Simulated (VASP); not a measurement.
Set up this calculation in VASP 6.6.1, as the native input.

* Task: single point
* Functional: PBEsol
* Potentials or basis: VASP PAW PBE potentials, release 64 (Cl, Ag)
* Cutoff: 400 eV
* k mesh: 6 × 6 × 4
* Occupations: fermi-dirac, width 0.05 eV
* Spin: no spin polarisation
* Dipole correction: no
* Further INCAR settings: ALGO = Normal; EDIFF = 1e-06; NBANDS = 26

The structure of AgCl lies in POSCAR:

```
AgCl
1.0
    2.7238740000      2.7238740000      0.0000000000
   -2.7238740000      2.7238740000      0.0000000000
    0.0000000000      0.0000000000      5.4477490000
Cl Ag
2 2
Direct
    0.5000000000      0.5000000000      0.0000000000
    0.0000000000      0.0000000000      0.5000000000
    0.0000000000      0.0000000000      0.0000000000
    0.5000000000      0.5000000000      0.5000000000
```

The input as run:

INCAR

```
SYSTEM = AgCl
ALGO     = Normal         ! electronic algorithm
EDIFF    = 1E-6           ! SCF threshold, eV
ENCUT    = 400            ! plane-wave cutoff, eV
GGA      = PS             ! functional
GGA_COMPAT= .False.      
ISIF     = 2              ! what is computed and relaxed
ISMEAR   = -1             ! smearing method
LASPH    = .True.         ! aspherical terms in the spheres
LCHARG   = .True.         ! write CHGCAR
LELF     = .True.         ! ELF
LREAL    = .False.        ! projectors in reciprocal space
LVHAR    = .True.       
LWAVE    = .False.        ! write WAVECAR
NBANDS   = 26             ! bands
NELM     = 120            ! most SCF steps
PREC     = Accurate       ! precision mode
SIGMA    = 0.05           ! smearing width, eV
```

KPOINTS

```
k-points
0
Gamma
  6 6 4
  0 0 0
```

Potentials or basis: VASP PAW PBE potentials, release 64 (Cl, Ag).

The run is started by

```bash
$ cat potpaw_PBE.64/Cl/POTCAR potpaw_PBE.64/Ag/POTCAR > POTCAR
$ mpirun -np 1 vasp_std > vasp.out
```

Results of the run:

```
Pressure               : -0.2 GPa
Band gap on the k mesh : 0.72 eV
```

Caveat: semilocal functionals underestimate gaps, and a narrow one can read as zero; the PAW data sets were made with another functional, which shifts forces and pressure a little.

It took 32 s on 1 thread of Intel Xeon 8481C (shared host), peak memory 0.19 GiB.
